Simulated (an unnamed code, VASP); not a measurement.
Two plane-wave programs on CuI

```
I Cu
1.0
     0.00000    2.96962    2.96962
     2.96962    0.00000    2.96962
     2.96962    2.96962    0.00000
I Cu
1 1
Direct
  0.00000 0.00000 0.00000
  0.75000 0.75000 0.75000
```

Alike in both runs: task single point; functional PBEsol; k mesh 8 × 8 × 8; occupations fermi-dirac, width 0.05 eV; non-collinear spin, spin-orbit coupling.

|  | VASP | unnamed code |
| --- | --- | --- |
| version | VASP 6.6.1 | unnamed code |
| potentials or method | VASP PAW PBE potentials, release 64 (I, Cu) | unnamed-code PAW |
| plane-wave cutoff (eV) | 520 | 420 |
| valence electrons in the cell | 18 | 36 |

```tsv
	VASP	unnamed code	unnamed code less VASP
pressure (GPa)	0.2	0.1	-0.16
```

VASP's potentials were made for PBE, not for PBEsol. VASP's potentials hold 18 valence electrons a cell and the unnamed code's 36, so a difference there can come from the potentials and not from the codes.

Time and hardware:

|  | VASP | unnamed code |
| --- | --- | --- |
| wall time | not given | 9.8 s |
| run on | 1 core | 2 threads |
| processor | AMD EPYC 9R45 (Zen 5) | Arm Neoverse V1 |
| launch command | `mpirun -np 1 vasp_ncl > vasp.out` | `dft run input.yaml --threads 2 --pin off --max-ram 5120MiB --backend cpu --events-out ev --progress --plain --runs-dir out` |

Each run was timed once on a shared host, so it is rough. A run may also have computed things that aren't shown. The unnamed code was a development build. These times show the scale of the cost.
